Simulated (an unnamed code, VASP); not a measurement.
# One calculation of Mo, two programs

```xyz
2
Lattice="-1.8720 1.8718 1.2946 1.8718 -1.8720 1.2946 3.0822 3.0822 -1.2949" Properties=species:S:1:pos:R:3 pbc="T T T"
Mo   -1.8718    1.8717    1.2946
Mo    0.6049    2.4771    0.6472
```

Alike in both runs: task single point; functional revPBE; k mesh 15 × 15 × 8; occupations fermi-dirac, width 0.1 eV; no spin polarisation.

|  | VASP | unnamed code |
| --- | --- | --- |
| version | VASP 6.6.1 | unnamed code |
| potentials or method | VASP PAW PBE potentials, release 64 (Mo_sv) | plane waves (420 eV) with PAW, scalar-relativistic |
| plane-wave cutoff (eV) | 520 | 420 |
| valence electrons in the cell | 28 | 28 |

```csv
,VASP,unnamed code,unnamed code less VASP
pressure (GPa),24.0,23.3,-0.66
"traceless stress, the component that is largest in VASP (GPa)",1.19,1.14,-0.053
```

VASP's potentials were made for PBE, not for revPBE. The functional is the same, so the differences come from potentials, cutoffs and numerics.
